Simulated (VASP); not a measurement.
# As (Fm-3m) in VASP: further runs

The runs below take As through single point, with PBE, HSE06.

All numbers are computed with VASP 6.6.1; they aren't measurements. Logs are shortened: lines on timing, memory, paths and dates and some standing lists are left out, and cuts for length are marked.

## (1) The cell of the first run

The structure is cubic, space group Fm-3m (No. 225). Conventional cell: a = 4.261 Å, b = 4.261 Å, c = 4.261 Å, α = 90.00°, β = 90.00°, γ = 90.00°. Within 4.0 Å of As (site symmetry m-3m) lie 12 As at 3.01 Å.

This isn't the form of As at room conditions, which is rhombohedral.

## (2) Single point, PBE, non-collinear spin, zero start, spin-orbit coupling

Input file INCAR:

```
PREC = Accurate
ENCUT = 500
EDIFF = 1E-6
ISMEAR = -1
SIGMA = 0.1
LREAL = False
LASPH = True
NELM = 200
ALGO = Normal
ISIF = 2
LWAVE = False
LCHARG = True
MAGMOM = 0 0 0
LORBIT = 11
LSORBIT = True
GGA_COMPAT = False
LORBMOM = True
GGA = PE
LVHAR = True
NBANDS = 16
```

Input file KPOINTS:

```
Automatic mesh
0
Gamma
  13 13 13
```

Input file POSCAR:

```
As
1.0
    0.0000000000      2.1305002387      2.1305002387
    2.1305002387      0.0000000000      2.1305002387
    2.1305002387      2.1305002387      0.0000000000
As
1
Direct
    0.0000000000      0.0000000000      0.0000000000
```

Potentials or basis: VASP PAW PBE potentials, release 64 (As).

The run is started by

```bash
$ cat potpaw_PBE.64/As/POTCAR > POTCAR
$ mpirun -np 1 vasp_ncl > vasp.out
```

OUTCAR:

```text
PREC = Accurate
   ENCUT = 500
   EDIFF = 1E-6
   ISMEAR = -1
   LREAL = False
   LASPH = True
   NELM = 200
   ISIF = 2
   LORBIT = 11
   LSORBIT = True
   GGA = PE

 ion  position               nearest neighbor table
   1  0.000  0.000  0.000-

  LATTYP: Found a face centered cubic cell.
 ALAT       =     4.2610004774

  Lattice vectors:

 A1 = (   0.0000000000,   2.1305002387,   2.1305002387)
 A2 = (   2.1305002387,   0.0000000000,   2.1305002387)
 A3 = (   2.1305002387,   2.1305002387,   0.0000000000)

Analysis of symmetry for initial positions (statically):
=====================================================================
 Subroutine PRICEL returns:
 Original cell was already a primitive cell.

 Routine SETGRP: Setting up the symmetry group for a
 face centered cubic supercell.

 Subroutine GETGRP returns: Found 48 space group operations
 (whereof 48 operations were pure point group operations)
 out of a pool of 48 trial point group operations.

The static configuration has the point symmetry O_h .

Analysis of symmetry for dynamics (positions and initial velocities):
=====================================================================
 Subroutine PRICEL returns:
 Original cell was already a primitive cell.

 Routine SETGRP: Setting up the symmetry group for a
 face centered cubic supercell.

 Subroutine GETGRP returns: Found 48 space group operations
 (whereof 48 operations were pure point group operations)
 out of a pool of 48 trial point group operations.

The dynamic configuration has the point symmetry O_h .

Analysis of structural, dynamic, and magnetic symmetry:
=====================================================================
 Subroutine PRICEL returns:
 Original cell was already a primitive cell.

 Routine SETGRP: Setting up the symmetry group for a
 face centered cubic supercell.

 Subroutine GETGRP returns: Found 48 space group operations
 (whereof 48 operations were pure point group operations)
 out of a pool of 48 trial point group operations.

The overall configuration has the point symmetry O_h .

 Subroutine INISYM returns: Found 48 space group operations
 (whereof 48 operations are pure point group operations),
 and found     1 'primitive' translations

----------------------------------------------------------------------------------------

                                     Primitive cell

  volume of cell :      19.3408

  direct lattice vectors                    reciprocal lattice vectors
     0.000000000  2.130500239  2.130500239    -0.234686667  0.234686667  0.234686667
     2.130500239  0.000000000  2.130500239     0.234686667 -0.234686667  0.234686667
     2.130500239  2.130500239  0.000000000     0.234686667  0.234686667 -0.234686667

  length of vectors
     3.012982332  3.012982332  3.012982332     0.406489231  0.406489231  0.406489231

  position of ions in fractional coordinates (direct lattice)
     0.000000000  0.000000000  0.000000000

  ion indices of the primitive-cell ions
   primitive index   ion index
                 1           1

----------------------------------------------------------------------------------------

 KPOINTS: Automatic mesh

Automatic generation of k-mesh.
 Grid dimensions read from file:
 generate k-points for:   13   13   13

 Generating k-lattice:

  Cartesian coordinates                     Fractional coordinates (reciprocal lattice)
    -0.018052821  0.018052821  0.018052821     0.076923077  0.000000000  0.000000000
     0.018052821 -0.018052821  0.018052821     0.000000000  0.076923077  0.000000000
     0.018052821  0.018052821 -0.018052821     0.000000000  0.000000000  0.076923077

  Length of vectors
     0.031268402  0.031268402  0.031268402

  Shift w.r.t. Gamma in fractional coordinates (k-lattice)
     0.000000000  0.000000000  0.000000000

 Subroutine IBZKPT returns following result:
 ===========================================

 Found     84 irreducible k-points:

[... 45 lines left out ...]
   EDIFF  = 0.1E-05   stopping-criterion for ELM
   LREAL  =      F    real-space projection
   EDIFFG = 0.1E-04   stopping-criterion for IOM
   NSW    =      0    number of steps for IOM
   IBRION =     -1    ionic relax: 0-MD 1-quasi-New 2-CG
   NFREE  =      0    steps in history (QN), initial steepest desc. (CG)
   ISIF   =      2    stress and relaxation
   ISYM   =      2    0-nonsym 1-usesym 2-fastsym
   POTIM  = 0.5000    time-step for ionic-motion
   TEBEG  =    0.0;   TEEND  =   0.0 temperature during run
   PSTRESS=    0.0 pullay stress
   NELECT =       5.0000    total number of electrons
   NUPDOWN=      -1.0000    fix difference up-down
   EMIN   =  10.00;   EMAX   =-10.00  energy-range for DOS
   EFERMI =   0.00;   METHOD = LEGACY
   ISMEAR =    -1;   SIGMA  =   0.10  broadening in eV -4-tet -1-fermi 0-gaus
   EFERMI_NEDOS =   21; number of points for ismear=-14 and -15
   IALGO  =     38    algorithm
   IMIX   =      4    mixing-type and parameters
     AMIX     =   0.40;   BMIX     =  1.00
     AMIX_MAG =   1.60;   BMIX_MAG =  1.00
  volume/ion in A,a.u.               =      19.34       130.52
  Fermi-wavevector in a.u.,A,eV,Ry     =   1.042893  1.970783 14.798058  1.087627
  Thomas-Fermi vector in A             =   2.177579
   LORBIT       =     11    0 simple, 1 ext, 2 COOP (PROOUT), +10 PAW based schemes
   GGA     = PE    functional components
   LHFCALC =     F    Hartree Fock is set to
   AEXX    =    0.0000 exact exchange contribution
   IVDW    =     0    specifies the selected vdW correction
   LEPSILON=     F    determine dielectric tensor
   LRPA    =     F    only Hartree local field effects (RPA)
  energy-cutoff  :      500.00
  volume of cell :       19.34
 maximum number of plane-waves:      1062
 NGX is ok and might be reduce to    24

 number of electron       5.0000001 magnetization       0.0000000     -0.0000000      0.0000000

 number of electron       5.0000001 magnetization       0.0000000      0.0000000      0.0000000

 number of electron       5.0000001 magnetization      -0.0000000     -0.0000000     -0.0000000

 Free energy of the ion-electron system (eV)
  ---------------------------------------------------
  ext. energy  EPLUGINS =         0.00000000
  ---------------------------------------------------
  free energy    TOTEN  =        -4.14716769 eV

  energy without entropy =       -4.12594220  energy(sigma->0) =       -4.13655495

 E-fermi :   6.3460     XC(G=0): -10.7074

 val. band max:        6.3411819001   @ k =  -0.4615   0.4615   0.0769
 cond. band min:       6.4160215390   @ k =  -0.3846   0.4615   0.0769
 fundamental gap:      0.0748396389
 Fermi energy:         6.3460468749

 k-point     1 :       0.0000    0.0000    0.0000
  band No.  band energies     occupation
      1      -8.6386      1.00000
      2      -8.6386      1.00000
      3      11.6290      0.00000
      4      11.6290      0.00000
      5      12.1999      0.00000
      6      12.1999      0.00000
[... 433 lines left out ...]
      3       1.2930      1.00000
      4       1.2930      1.00000
      5       7.9331      0.00000
      6       7.9331      0.00000
[... 8 lines left out ...]
     15      22.8391      0.00000
     16      22.8391      0.00000

 [... further k-points ...]

------------------------ aborting loop because EDIFF is reached ----------------------------------------

  FORCE on cell =-STRESS in cart. coord.  units (eV):
  Direction    XX          YY          ZZ          XY          YZ          ZX
  --------------------------------------------------------------------------------------
  -------------------------------------------------------------------------------------
  Total        0.0161776      0.0161776      0.0161776     -0.0000000      0.0000000      0.0000000
  in kB        1.3401362      1.3401362      1.3401362     -0.0000000      0.0000000      0.0000000
  external PRESSURE =       1.3401362 kB  Pullay stress =       0.0000000 kB

 VOLUME and BASIS-vectors are now :
 -----------------------------------------------------------------------------
  energy-cutoff  :      500.00
  volume of cell :       19.34
      direct lattice vectors                 reciprocal lattice vectors
     0.000000000  2.130500239  2.130500239    -0.234686667  0.234686667  0.234686667
     2.130500239  0.000000000  2.130500239     0.234686667 -0.234686667  0.234686667
     2.130500239  2.130500239  0.000000000     0.234686667  0.234686667 -0.234686667

 POSITION                                       TOTAL-FORCE (eV/Angst)
 -----------------------------------------------------------------------------------
      0.00000      0.00000      0.00000        -0.000000     -0.000000      0.000000
 -----------------------------------------------------------------------------------
    total drift:                                0.000000     -0.000000     -0.000000

  FREE ENERGIE OF THE ION-ELECTRON SYSTEM (eV)
  ---------------------------------------------------
  free  energy   TOTEN  =        -4.1471676941 eV

  energy  without entropy=       -4.1259422025  energy(sigma->0) =       -4.13655495

 orbital moment (x)

 # of ion     p       d       tot
 ----------------------------------------
  1         0.000   0.000   0.000
 ----------------------------------------
            0.000   0.000   0.000

 orbital moment (y)

 # of ion     p       d       tot
 ----------------------------------------
  1         0.000   0.000   0.000
 ----------------------------------------
            0.000   0.000   0.000

 orbital moment (z)

 # of ion     p       d       tot
 ----------------------------------------
  1         0.000  -0.000   0.000
 ----------------------------------------
            0.000  -0.000   0.000

 Spin-Orbit-Coupling matrix elements

 Ion:    1  E_soc:     -0.0289910
 l=   1
     0.0000000    -0.0048157    -0.0048157
    -0.0048157     0.0000000    -0.0048157
    -0.0048157    -0.0048157     0.0000000
 l=   2
     0.0000000    -0.0000051     0.0000000    -0.0000051    -0.0000111
    -0.0000051     0.0000000    -0.0000083    -0.0000051    -0.0000028
     0.0000000    -0.0000083     0.0000000    -0.0000083     0.0000000
    -0.0000051    -0.0000051    -0.0000083     0.0000000    -0.0000028
    -0.0000111    -0.0000028     0.0000000    -0.0000028     0.0000000
 l=   3
     0.0000000     0.0000000     0.0000000     0.0000000     0.0000000     0.0000000     0.0000000
     0.0000000     0.0000000     0.0000000     0.0000000     0.0000000     0.0000000     0.0000000
     0.0000000     0.0000000     0.0000000     0.0000000     0.0000000     0.0000000     0.0000000
     0.0000000     0.0000000     0.0000000     0.0000000     0.0000000     0.0000000     0.0000000
     0.0000000     0.0000000     0.0000000     0.0000000     0.0000000     0.0000000     0.0000000
     0.0000000     0.0000000     0.0000000     0.0000000     0.0000000     0.0000000     0.0000000
     0.0000000     0.0000000     0.0000000     0.0000000     0.0000000     0.0000000     0.0000000

 total charge

# of ion       s       p       d       tot
------------------------------------------
    1        1.351   1.198   0.049   2.598

 magnetization (x)

# of ion       s       p       d       tot
------------------------------------------
    1       -0.000   0.000   0.000  -0.000

 magnetization (y)

# of ion       s       p       d       tot
------------------------------------------
    1        0.000   0.000   0.000   0.000

 magnetization (z)

# of ion       s       p       d       tot
------------------------------------------
    1        0.000   0.000   0.000   0.000
```

It took 31 s on 1 thread of Intel Xeon (Emerald Rapids), shared host; peak memory 0.21 GiB.

What came out:

| Property | Result |
| --- | --- |
| Free energy | -4.1472 eV |
| Pressure | 0.1 GPa |
| Net moment | 0.00 μB per cell |
| Valence electrons inside the program's atomic spheres | As 2.60 |

Moments on the atoms (μB; x, y, z):
```
As  0.00 0.00 0.00
```

## (3) Single point, HSE06

Input file POSCAR:

```
As
1.0
    0.0000000000      2.1305002391      2.1305002391
    2.1305002391      0.0000000000      2.1305002391
    2.1305002391      2.1305002391      0.0000000000
As
1
Direct
    0.0000000000      0.0000000000      0.0000000000
```

Input file INCAR.step1:

```
SYSTEM = As
  PREC = Accurate
  ENCUT = 400
  EDIFF = 1E-5
  ISMEAR = -1
  SIGMA = 0.1
  LREAL = .FALSE.
  LASPH = .TRUE.
  NELM = 120
  ALGO = Normal
  ISIF = 2
  LWAVE = .TRUE.
  GGA = PE
  NBANDS = 8
  GGA_COMPAT = .FALSE.
```

Input file INCAR.step2:

```
SYSTEM = As
  PREC = Accurate
  ENCUT = 400
  EDIFF = 1E-6
  ISMEAR = -1
  SIGMA = 0.1
  LREAL = .FALSE.
  LASPH = .TRUE.
  NELM = 120
  ALGO = Normal
  ISIF = 2
  LWAVE = .FALSE.
  LCHARG = .TRUE.
  GGA = PE
  LHFCALC = .TRUE.
  HFSCREEN = 0.2079
  PRECFOCK = Normal
  LELF = .TRUE.
  LVHAR = .TRUE.
  ISTART = 1
  NBANDS = 8
  GGA_COMPAT = .FALSE.
```

Input file KPOINTS:

```
regular mesh
0
G
  7 7 7
  0 0 0
```

Potentials or basis: VASP PAW PBE potentials, release 64 (As).

The run is started by

```bash
$ cat potpaw_PBE.64/As/POTCAR > POTCAR
$ cp INCAR.step1 INCAR
$ mpirun -np 1 vasp_std > vasp.out
$ cp INCAR.step2 INCAR
$ mpirun -np 1 vasp_std > vasp.out
```

OUTCAR:

```text
SYSTEM = As
   PREC = Accurate
   ENCUT = 400
   EDIFF = 1E-6
   ISMEAR = -1
   LREAL = .FALSE.
   LASPH = .TRUE.
   NELM = 120
   ISIF = 2
   GGA = PE
   LHFCALC = .TRUE.
   HFSCREEN = 0.2079
   PRECFOCK = Normal
   ISTART = 1

 ion  position               nearest neighbor table
   1  0.000  0.000  0.000-

  LATTYP: Found a face centered cubic cell.
 ALAT       =     4.2610004782

  Lattice vectors:

 A1 = (   0.0000000000,   2.1305002391,   2.1305002391)
 A2 = (   2.1305002391,   0.0000000000,   2.1305002391)
 A3 = (   2.1305002391,   2.1305002391,   0.0000000000)

Analysis of symmetry for initial positions (statically):
=====================================================================
 Subroutine PRICEL returns:
 Original cell was already a primitive cell.

 Routine SETGRP: Setting up the symmetry group for a
 face centered cubic supercell.

 Subroutine GETGRP returns: Found 48 space group operations
 (whereof 48 operations were pure point group operations)
 out of a pool of 48 trial point group operations.

The static configuration has the point symmetry O_h .
[... 160 lines left out ...]

 E-fermi :   6.0156     XC(G=0):  -8.8669

 val. band max:        5.9820948861   @ k =   0.2857   0.2857   0.0000
 cond. band min:       6.0406190786   @ k =   0.4286   0.2857   0.0000
 fundamental gap:      0.0585241925
 Fermi energy:         6.0156469049

 k-point     1 :       0.0000    0.0000    0.0000
  band No.  band energies     occupation
      1     -10.5310      2.00000
      2      12.6674      0.00000
      3      12.6674      0.00000
      4      12.6674      0.00000
      5      19.3481      0.00000
      6      19.3481      0.00000
      7      19.3481      0.00000
      8      21.0617      0.00000
[... 199 lines left out ...]
 k-point    20 :      -0.2857    0.4286    0.1429
  band No.  band energies     occupation
      1      -3.5869      2.00000
      2       1.8058      2.00000
      3       2.1337      2.00000
      4       5.8914      1.55202
      5      16.2156      0.00000
      6      20.3438      0.00000
      7      22.4502      0.00000
      8      23.1272      0.00000

------------------------ aborting loop because EDIFF is reached ----------------------------------------

  FORCE on cell =-STRESS in cart. coord.  units (eV):
  Direction    XX          YY          ZZ          XY          YZ          ZX
  --------------------------------------------------------------------------------------
  -------------------------------------------------------------------------------------
  Total       -0.4451827     -0.4451827     -0.4451827     -0.0000000     -0.0000000     -0.0000000
  in kB      -36.8785730    -36.8785730    -36.8785730     -0.0000000     -0.0000000     -0.0000000
  external PRESSURE =     -36.8785730 kB  Pullay stress =       0.0000000 kB

 VOLUME and BASIS-vectors are now :
 -----------------------------------------------------------------------------
  energy-cutoff  :      400.00
  volume of cell :       19.34
      direct lattice vectors                 reciprocal lattice vectors
     0.000000000  2.130500239  2.130500239    -0.234686667  0.234686667  0.234686667
     2.130500239  0.000000000  2.130500239     0.234686667 -0.234686667  0.234686667
     2.130500239  2.130500239  0.000000000     0.234686667  0.234686667 -0.234686667

 POSITION                                       TOTAL-FORCE (eV/Angst)
 -----------------------------------------------------------------------------------
      0.00000      0.00000      0.00000         0.000000      0.000000      0.000000
 -----------------------------------------------------------------------------------
    total drift:                               -0.000007      0.000001     -0.000000

  FREE ENERGIE OF THE ION-ELECTRON SYSTEM (eV)
  ---------------------------------------------------
  free  energy   TOTEN  =        -4.8944314982 eV

  energy  without entropy=       -4.8572226836  energy(sigma->0) =       -4.87582709
```

OUTCAR.step1:

```text
SYSTEM = As
   PREC = Accurate
   ENCUT = 400
   EDIFF = 1E-5
   ISMEAR = -1
   LREAL = .FALSE.
[... 430 lines left out ...]
 -----------------------------------------------------------------------------------
      0.00000      0.00000      0.00000         0.000000      0.000000      0.000000
 -----------------------------------------------------------------------------------
    total drift:                                0.000000      0.000000     -0.000000

  FREE ENERGIE OF THE ION-ELECTRON SYSTEM (eV)
  ---------------------------------------------------
  free  energy   TOTEN  =        -4.1300476460 eV

  energy  without entropy=       -4.0918144984  energy(sigma->0) =       -4.11093107
```

OSZICAR.step1:

```text
N       E                     dE             d eps       ncg     rms          rms(c)
DAV:   1     0.104912080890E+01    0.10491E+01   -0.18404E+03   328   0.382E+02
DAV:   2    -0.409544755379E+01   -0.51446E+01   -0.50860E+01   472   0.423E+01
DAV:   3    -0.413545359732E+01   -0.40006E-01   -0.39927E-01   376   0.406E+00
DAV:   4    -0.413548393430E+01   -0.30337E-04   -0.30337E-04   512   0.114E-01
DAV:   5    -0.413548394820E+01   -0.13906E-07   -0.14835E-07   392   0.137E-03    0.187E+00
DAV:   6    -0.413169580629E+01    0.37881E-02   -0.25710E-03   392   0.259E-01    0.109E+00
DAV:   7    -0.413003598950E+01    0.16598E-02   -0.47404E-03   360   0.353E-01    0.487E-02
DAV:   8    -0.413004772126E+01   -0.11732E-04   -0.50886E-05   392   0.531E-02    0.650E-03
DAV:   9    -0.413004764601E+01    0.75256E-07   -0.36414E-07   296   0.450E-03
   1 F= -.41300476E+01 E0= -.41109311E+01  d E =-.382331E-01
```

Wall time 4.7 min (1 thread of Intel Xeon (Emerald Rapids), shared host); peak memory 0.23 GiB.

What came out:

| Quantity | Value |
| --- | --- |
| Free energy | -4.8944 eV |
| Pressure | -3.7 GPa |
| Band gap on the k mesh | zero (an odd number of electrons rules out a gap without spin polarisation) |

Caveat: the k points lie up to 0.36 Å⁻¹ apart, too coarse for converged energies and pressures of a metal; the PAW data sets were made with another functional, which shifts forces and pressure a little; an odd number of electrons without spin polarisation forces a metal; a magnetic or distorted state may lie lower.

The gap in the log of VASP goes by the Fermi energy; the results here count the filled bands.